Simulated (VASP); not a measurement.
# Zr (Pm-3m) in VASP: single point with PBEsol

Aim: the single point of Zr with PBEsol.

All numbers are computed with VASP 6.6.1; they aren't measurements. Logs are shortened: lines on timing, memory, paths and dates and some standing lists are left out, and cuts for length are marked.

## 1. The cell of the first run

Symmetry: Pm-3m, No. 221, cubic system. The conventional cell has a = 3.527 Å, b = 3.527 Å, c = 3.527 Å, α = 90.00°, β = 90.00°, γ = 90.00°. Within 4.6 Å of Zr (site symmetry m-3m) lie 6 Zr at 3.53 Å.

## 2. Single point, PBEsol

INCAR

```
ALGO = Normal
EDIFF = 1E-6
ENCUT = 500
GGA = PS
GGA_COMPAT = F
ISIF = 2
ISMEAR = -1
LASPH = T
LCHARG = F
LREAL = F
LWAVE = F
NBANDS = 12
NELM = 120
PREC = Accurate
SIGMA = 0.1
```

KPOINTS

```
k-points
0
Gamma
  8 8 8
```

POSCAR

```
Zr
1.0
    3.5266200000      0.0000000000      0.0000000000
    0.0000000000      3.5266200000      0.0000000000
    0.0000000000      0.0000000000      3.5266200000
Zr
1
Direct
    0.5000000000      0.5000000000      0.5000000000
```

Potentials or basis: VASP PAW PBE potentials, release 64 (Zr_sv).

Launch:

```console
$ cat potpaw_PBE.64/Zr_sv/POTCAR > POTCAR
$ mpirun -np 1 vasp_std > vasp.out
```

OUTCAR:

```text
EDIFF = 1E-6
   ENCUT = 500
   GGA = PS
   ISIF = 2
   ISMEAR = -1
   LASPH = T
   LREAL = F
   NELM = 120
   PREC = Accurate

 ion  position               nearest neighbor table
   1  0.500  0.500  0.500-

  LATTYP: Found a simple cubic cell.
 ALAT       =     3.5266200000

  Lattice vectors:

 A1 = (   3.5266200000,   0.0000000000,   0.0000000000)
 A2 = (   0.0000000000,   3.5266200000,   0.0000000000)
 A3 = (   0.0000000000,   0.0000000000,   3.5266200000)

Analysis of symmetry for initial positions (statically):
=====================================================================
 Subroutine PRICEL returns:
 Original cell was already a primitive cell.

 Routine SETGRP: Setting up the symmetry group for a
 simple cubic supercell.

 Subroutine GETGRP returns: Found 48 space group operations
 (whereof 48 operations were pure point group operations)
 out of a pool of 48 trial point group operations.

The static configuration has the point symmetry O_h .

Analysis of symmetry for dynamics (positions and initial velocities):
=====================================================================
 Subroutine PRICEL returns:
 Original cell was already a primitive cell.

 Routine SETGRP: Setting up the symmetry group for a
 simple cubic supercell.

 Subroutine GETGRP returns: Found 48 space group operations
 (whereof 48 operations were pure point group operations)
 out of a pool of 48 trial point group operations.

The dynamic configuration has the point symmetry O_h .

 Subroutine INISYM returns: Found 48 space group operations
 (whereof 48 operations are pure point group operations),
 and found     1 'primitive' translations

----------------------------------------------------------------------------------------

                                     Primitive cell

  volume of cell :      43.8607

  direct lattice vectors                    reciprocal lattice vectors
     3.526620000  0.000000000  0.000000000     0.283557627  0.000000000  0.000000000
     0.000000000  3.526620000  0.000000000     0.000000000  0.283557627  0.000000000
     0.000000000  0.000000000  3.526620000     0.000000000  0.000000000  0.283557627

  length of vectors
     3.526620000  3.526620000  3.526620000     0.283557627  0.283557627  0.283557627

  position of ions in fractional coordinates (direct lattice)
     0.500000000  0.500000000  0.500000000

  ion indices of the primitive-cell ions
   primitive index   ion index
                 1           1

----------------------------------------------------------------------------------------

 KPOINTS: k-points

Automatic generation of k-mesh.
 Grid dimensions read from file:
 generate k-points for:    8    8    8

 Generating k-lattice:

  Cartesian coordinates                     Fractional coordinates (reciprocal lattice)
     0.035444703  0.000000000  0.000000000     0.125000000  0.000000000  0.000000000
     0.000000000  0.035444703  0.000000000     0.000000000  0.125000000  0.000000000
     0.000000000  0.000000000  0.035444703     0.000000000  0.000000000  0.125000000

  Length of vectors
     0.035444703  0.035444703  0.035444703

  Shift w.r.t. Gamma in fractional coordinates (k-lattice)
     0.000000000  0.000000000  0.000000000

 Subroutine IBZKPT returns following result:
 ===========================================

 Found     35 irreducible k-points:

 Following reciprocal coordinates:
            Coordinates               Weight
  0.000000  0.000000  0.000000      1.000000
  0.125000  0.000000  0.000000      6.000000
  0.250000  0.000000  0.000000      6.000000
  0.375000  0.000000  0.000000      6.000000
  0.500000  0.000000  0.000000      3.000000
  0.125000  0.125000  0.000000     12.000000
[... 16 lines left out ...]
  0.375000  0.375000  0.125000     24.000000
  0.500000  0.375000  0.125000     24.000000
 [... further k-points ...]
   k-points           NKPTS =     35   k-points in BZ     NKDIM =     35   number of bands    NBANDS=     12
   number of dos      NEDOS =    301   number of ions     NIONS =      1
   total plane-waves  NPLWV =  21952
   dimension x,y,z NGX =    28 NGY =   28 NGZ =   28
   dimension x,y,z NGXF=    56 NGYF=   56 NGZF=   56
   ions per type =               1
   NGX,Y,Z   is equivalent  to a cutoff of  13.20, 13.20, 13.20 a.u.
   NGXF,Y,Z  is equivalent  to a cutoff of  26.40, 26.40, 26.40 a.u.
 SYSTEM =  unknown system
   PREC   = accura    normal or accurate (medium, high low for compatibility)
   ISTART =      0    job   : 0-new  1-cont  2-samecut
   ICHARG =      2    charge: 1-file 2-atom 10-const
   ISPIN  =      1    spin polarized calculation?
   LNONCOLLINEAR =      F non collinear calculations
   LSORBIT =      F    spin-orbit coupling
   LASPH  =      T    aspherical Exc in radial PAW
   ENCUT  =  500.0 eV  36.75 Ry    6.06 a.u.   6.43  6.43  6.43*2*pi/ulx,y,z
   NELM   =    120;   NELMIN=  2; NELMDL= -5     # of ELM steps
   EDIFF  = 0.1E-05   stopping-criterion for ELM
   LREAL  =      F    real-space projection
   EDIFFG = 0.1E-04   stopping-criterion for IOM
   NSW    =      0    number of steps for IOM
   IBRION =     -1    ionic relax: 0-MD 1-quasi-New 2-CG
   NFREE  =      0    steps in history (QN), initial steepest desc. (CG)
   ISIF   =      2    stress and relaxation
   ISYM   =      2    0-nonsym 1-usesym 2-fastsym
   POTIM  = 0.5000    time-step for ionic-motion
   TEBEG  =    0.0;   TEEND  =   0.0 temperature during run
   PSTRESS=    0.0 pullay stress
   NELECT =      12.0000    total number of electrons
   NUPDOWN=      -1.0000    fix difference up-down
   EMIN   =  10.00;   EMAX   =-10.00  energy-range for DOS
   EFERMI =   0.00;   METHOD = LEGACY
   ISMEAR =    -1;   SIGMA  =   0.10  broadening in eV -4-tet -1-fermi 0-gaus
   EFERMI_NEDOS =   21; number of points for ismear=-14 and -15
   IALGO  =     38    algorithm
   IMIX   =      4    mixing-type and parameters
     AMIX     =   0.40;   BMIX     =  1.00
     AMIX_MAG =   1.60;   BMIX_MAG =  1.00
  volume/ion in A,a.u.               =      43.86       295.99
  Fermi-wavevector in a.u.,A,eV,Ry     =   1.062780  2.008362 15.367790  1.129501
  Thomas-Fermi vector in A             =   2.198242
   LORBIT       =      0    0 simple, 1 ext, 2 COOP (PROOUT), +10 PAW based schemes
   GGA     = PS    functional components
   LHFCALC =     F    Hartree Fock is set to
   AEXX    =    0.0000 exact exchange contribution
   IVDW    =     0    specifies the selected vdW correction
   LEPSILON=     F    determine dielectric tensor
   LRPA    =     F    only Hartree local field effects (RPA)
 non-spin polarized calculation
  energy-cutoff  :      500.00
  volume of cell :       43.86
 maximum number of plane-waves:      1141
 NGX is ok and might be reduce to    28
   NGX = 13   NGY = 13   NGZ = 13

 number of electron      11.9999999 magnetization

 Free energy of the ion-electron system (eV)
  ---------------------------------------------------
  ext. energy  EPLUGINS =         0.00000000
  ---------------------------------------------------
  free energy    TOTEN  =        -6.73170522 eV

  energy without entropy =       -6.62805531  energy(sigma->0) =       -6.67988026

 E-fermi :   3.1268     XC(G=0):  -8.5154

 val. band max:        3.1153102594   @ k =   0.5000   0.1250   0.1250
 cond. band min:       3.1303945750   @ k =   0.3750   0.1250   0.1250
 fundamental gap:      0.0150843155
 Fermi energy:         3.1267953883

 k-point     1 :       0.0000    0.0000    0.0000
  band No.  band energies     occupation
      1     -46.4871      2.00000
      2     -24.3508      2.00000
      3     -24.3508      2.00000
      4     -24.3508      2.00000
      5      -0.7197      2.00000
      6       2.4151      1.99838
      7       2.4151      1.99838
      8       5.8832      0.00000
      9       5.8832      0.00000
     10       5.8832      0.00000
     11      11.9027      0.00000
     12      11.9027      0.00000

 k-point     2 :       0.1250    0.0000    0.0000
  band No.  band energies     occupation
      1     -46.4852      2.00000
      2     -24.3788      2.00000
      3     -24.3486      2.00000
      4     -24.3486      2.00000
      5      -0.4952      2.00000
      6       2.4681      1.99725
      7       2.5678      1.99256
      8       5.6491      0.00000
      9       5.6491      0.00000
     10       5.9007      0.00000
     11      10.6885      0.00000
     12      12.3267      0.00000

 k-point     3 :       0.2500    0.0000    0.0000
  band No.  band energies     occupation
      1     -46.4806      2.00000
      2     -24.4456      2.00000
      3     -24.3431      2.00000
      4     -24.3431      2.00000
      5       0.1116      2.00000
      6       2.6015      1.98960
      7       2.9327      1.74899
      8       5.1675      0.00000
      9       5.1675      0.00000
     10       5.9432      0.00000
     11       8.9532      0.00000
     12      13.3403      0.00000
[... 286 lines left out ...]
 k-point    23 :       0.3750    0.3750    0.1250
  band No.  band energies     occupation
      1     -46.4631      2.00000
      2     -24.4926      2.00000
      3     -24.4912      2.00000
      4     -24.3516      2.00000
      5       2.1639      1.99987
      6       2.8562      1.87480
      7       4.2048      0.00004
      8       4.2680      0.00002
      9       5.1967      0.00000
     10       5.3683      0.00000
     11       8.3814      0.00000
     12      10.2939      0.00000

 k-point    24 :       0.5000    0.3750    0.1250
  band No.  band energies     occupation
      1     -46.4612      2.00000
      2     -24.5183      2.00000
      3     -24.4890      2.00000
      4     -24.3493      2.00000
      5       2.2143      1.99978
      6       2.8983      1.81523
      7       4.1649      0.00006
      8       4.2652      0.00002
      9       5.3121      0.00000
     10       6.3413      0.00000
     11       7.3930      0.00000
     12      10.4193      0.00000

 [... further k-points ...]
[... 5 lines left out ...]
  --------------------------------------------------------------------------------------
  -------------------------------------------------------------------------------------
  Total       -4.0596214     -4.0596214     -4.0596214     -0.0000000     -0.0000000      0.0000000
  in kB     -148.2928176   -148.2928176   -148.2928176     -0.0000000     -0.0000000      0.0000000
  external PRESSURE =    -148.2928176 kB  Pullay stress =       0.0000000 kB

 VOLUME and BASIS-vectors are now :
 -----------------------------------------------------------------------------
  energy-cutoff  :      500.00
  volume of cell :       43.86
      direct lattice vectors                 reciprocal lattice vectors
     3.526620000  0.000000000  0.000000000     0.283557627  0.000000000  0.000000000
     0.000000000  3.526620000  0.000000000     0.000000000  0.283557627  0.000000000
     0.000000000  0.000000000  3.526620000     0.000000000  0.000000000  0.283557627

 POSITION                                       TOTAL-FORCE (eV/Angst)
 -----------------------------------------------------------------------------------
      1.76331      1.76331      1.76331         0.000000      0.000000      0.000000
 -----------------------------------------------------------------------------------
    total drift:                                0.000000      0.000000      0.000000

  FREE ENERGIE OF THE ION-ELECTRON SYSTEM (eV)
  ---------------------------------------------------
  free  energy   TOTEN  =        -6.7317052236 eV

  energy  without entropy=       -6.6280553056  energy(sigma->0) =       -6.67988026
```

It took 33 s on 1 thread of Intel Xeon 8259CL, shared host; peak memory 0.16 GiB.

What came out:

```
Free energy            : -6.7317 eV
Pressure               : -14.8 GPa
Band gap on the k mesh : zero (band 6 reaches 3.54 eV, above the bottom of band 7 at 2.42 eV)
```

Caveat: the PAW data sets were made with another functional, which shifts forces and pressure a little.
